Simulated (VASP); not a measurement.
# MgO2 (R-3m) in VASP: further runs, part 2 of 2

VASP 6.6.1.

### 4 Single point, r2SCAN (strain -0.015 along x and y, +0.015 along z)

File POSCAR:

```
MgO2
1.0
    1.5806896008      0.9126115665      3.5463885580
   -1.5806896008      0.9126115665      3.5463885580
    0.0000000000     -1.8252231330      3.5463885580
Mg O
1 2
Direct
    0.0000000000      0.0000000000      0.0000000000
    0.4287860000      0.4287860000      0.4287860000
    0.5712140000      0.5712140000      0.5712140000
```

File INCAR.step1:

```
SYSTEM = MgO2
  PREC = Accurate
  ENCUT = 920
  ISMEAR = 0
  SIGMA = 0.05
  LREAL = .FALSE.
  LASPH = .TRUE.
  NELM = 120
  NBANDS = 18
  GGA = PE
  ALGO = Normal
  EDIFF = 1E-5
  LWAVE = .TRUE.
  LCHARG = .FALSE.
  GGA_COMPAT = .FALSE.
```

File INCAR.step2:

```
SYSTEM = MgO2
  PREC = Accurate
  ENCUT = 920
  EDIFF = 1E-6
  ISMEAR = 0
  SIGMA = 0.05
  LREAL = .FALSE.
  LASPH = .TRUE.
  NELM = 120
  ALGO = Normal
  ISIF = 2
  LWAVE = .FALSE.
  LCHARG = .TRUE.
  METAGGA = R2SCAN
  LMIXTAU = .TRUE.
  LELF = .TRUE.
  LVHAR = .TRUE.
  NBANDS = 18
  ISTART = 1
  GGA_COMPAT = .FALSE.
```

File KPOINTS:

```
regular mesh
0
G
  12 12 12
  0 0 0
```

Potentials or basis: VASP PAW PBE potentials, release 64 (Mg_sv, O).

The run is started by

```sh
$ cat potpaw_PBE.64/Mg_sv/POTCAR potpaw_PBE.64/O/POTCAR > POTCAR
$ cp INCAR.step1 INCAR
$ mpirun -np 1 vasp_std > vasp.out
$ cp INCAR.step2 INCAR
$ mpirun -np 1 vasp_std > vasp.out
```

OUTCAR:

```text
SYSTEM = MgO2
   PREC = Accurate
   ENCUT = 920
   EDIFF = 1E-6
   ISMEAR = 0
   LREAL = .FALSE.
   LASPH = .TRUE.
   NELM = 120
   ISIF = 2
   METAGGA = R2SCAN
   ISTART = 1

 ion  position               nearest neighbor table
   1  0.000  0.000  0.000-   3 2.09   2 2.09   3 2.09   3 2.09   2 2.09   2 2.09
   2  0.429  0.429  0.429-   3 1.52   1 2.09   1 2.09   1 2.09
   3  0.571  0.571  0.571-   2 1.52   1 2.09   1 2.09   1 2.09

  LATTYP: Found a trigonal (rhomboedric) cell.
 ALAT       =     3.9885224444
 COS(alpha) =     0.6858774551

  Lattice vectors:
[... 695 lines left out ...]

  FORCE on cell =-STRESS in cart. coord.  units (eV):
  Direction    XX          YY          ZZ          XY          YZ          ZX
  --------------------------------------------------------------------------------------
  -------------------------------------------------------------------------------------
  Total       -0.0848208     -0.0848208     -2.2780922      0.0000000      0.0000000      0.0000000
  in kB       -4.4273372     -4.4273372   -118.9081859      0.0000000      0.0000000      0.0000000
  external PRESSURE =     -42.5876201 kB  Pullay stress =       0.0000000 kB

 VOLUME and BASIS-vectors are now :
 -----------------------------------------------------------------------------
  energy-cutoff  :      920.00
  volume of cell :       30.70
      direct lattice vectors                 reciprocal lattice vectors
     1.580689601  0.912611566  3.546388558     0.316317637  0.182626073  0.093992333
    -1.580689601  0.912611566  3.546388558    -0.316317637  0.182626073  0.093992333
     0.000000000 -1.825223133  3.546388558     0.000000000 -0.365252146  0.093992333

 POSITION                                       TOTAL-FORCE (eV/Angst)
 -----------------------------------------------------------------------------------
      0.00000      0.00000      0.00000         0.000000     -0.000000      0.000000
      0.00000      0.00000      4.56193         0.000000     -0.000000      0.599288
      0.00000      0.00000      6.07724         0.000000      0.000000     -0.599288
 -----------------------------------------------------------------------------------
    total drift:                                0.000000     -0.000000      0.000000

  FREE ENERGIE OF THE ION-ELECTRON SYSTEM (eV)
  ---------------------------------------------------
  free  energy   TOTEN  =       -21.5512795897 eV

  energy  without entropy=      -21.5512795897  energy(sigma->0) =      -21.55127959
```

OSZICAR.step1:

```text
N       E                     dE             d eps       ncg     rms          rms(c)
DAV:   1     0.237410929636E+03    0.23741E+03   -0.19043E+04  6804   0.205E+03
DAV:   2    -0.697280388450E+01   -0.24438E+03   -0.23786E+03  8130   0.472E+02
DAV:   3    -0.174868641462E+02   -0.10514E+02   -0.10455E+02  9152   0.944E+01
DAV:   4    -0.176931015355E+02   -0.20624E+00   -0.20605E+00  8130   0.124E+01
DAV:   5    -0.176975089422E+02   -0.44074E-02   -0.44073E-02  8038   0.143E+00    0.954E+00
DAV:   6    -0.164413843715E+02    0.12561E+01   -0.26335E+00  7294   0.109E+01    0.421E+00
DAV:   7    -0.163322386977E+02    0.10915E+00   -0.26548E-01  8696   0.402E+00    0.184E+00
DAV:   8    -0.163275880047E+02    0.46507E-02   -0.52783E-02  6998   0.212E+00    0.245E-01
DAV:   9    -0.163287058241E+02   -0.11178E-02   -0.80391E-03  8836   0.629E-01    0.113E-01
DAV:  10    -0.163287689817E+02   -0.63158E-04   -0.66371E-04  7212   0.217E-01    0.383E-02
DAV:  11    -0.163288544505E+02   -0.85469E-04   -0.10224E-04  7086   0.795E-02    0.736E-03
DAV:  12    -0.163288565005E+02   -0.20500E-05   -0.37756E-06  7250   0.148E-02
   1 F= -.16328857E+02 E0= -.16328857E+02  d E =-.129512E-33
```

Run time: 11 min. Hardware: 1 thread of AMD EPYC 9R45 (Zen 5), shared host; peak memory 0.37 GiB.

What came out:

```
Free energy            : -21.5513 eV
Pressure               : -4.3 GPa
Largest force          : 0.599 eV/Å
Band gap on the k mesh : 2.57 eV
```

Forces on the atoms (eV/Å):
```
Mg   0.000  0.000  0.000
O    0.000  0.000  0.599
O    0.000  0.000 -0.599
```

Levels at points of the mesh, in eV from the valence-band top:
```
           k point  band 7  band 8  band 9  band 10  band 11  band 12  band 13  band 14  band 15  band 16
(0.00, 0.00, 0.00)   -7.48   -3.19   -3.19    -0.80    -0.80     5.31     5.70    13.13    15.12    16.31
(0.50, 0.00, 0.00)   -6.46   -5.99   -3.56    -1.24    -1.24     4.56     9.79    11.78    13.88    15.40
(0.50, 0.50, 0.00)   -5.84   -5.35   -4.21    -2.19    -0.19     3.85     9.09    12.41    13.72    13.98
(0.50, 0.50, 0.50)   -4.76   -3.72   -3.72     0.00     0.00     2.57     6.13    10.60    15.86    15.86
```

Caveat: the cell differs from its parent crystal (strain -0.015 along x and y, +0.015 along z); the stress differs along the axes, from -12 to -0 GPa; the PAW data sets were made with another functional, which shifts forces and pressure a little. A k mesh can miss the band edges.

### 5 Summary

| cell | gap on the mesh (eV) | pressure (GPa) | largest force (eV/Å) |
| --- | --- | --- | --- |
| a = 4.074 Å, angles 47.9°, 3 atoms | 2.42 | -13.9 | 0.43 |
| a = 3.981 Å, angles 49.1°, 3 atoms | 2.99 | -9.6 | 0.30 |
| a = 3.989 Å, angles 46.7°, 3 atoms | 2.57 | -4.3 | 0.60 |

Alike in all rows: task single point; level r2SCAN; potentials or basis VASP PAW PBE potentials, release 64 (Mg_sv, O); no spin polarisation; k mesh 12 × 12 × 12; cutoff (eV) 920; smearing gaussian 0.05 eV.

Caveats: the PAW data sets were made with another functional, which shifts forces and pressure a little; the stress differs along the axes, from -18 to -12 GPa (at least some runs); the stress differs along the axes, from -12 to -5 GPa (at least some runs); the stress differs along the axes, from -12 to -0 GPa (at least some runs).

Total energies depend on the potentials used, so only differences within one code and one set of settings carry meaning.
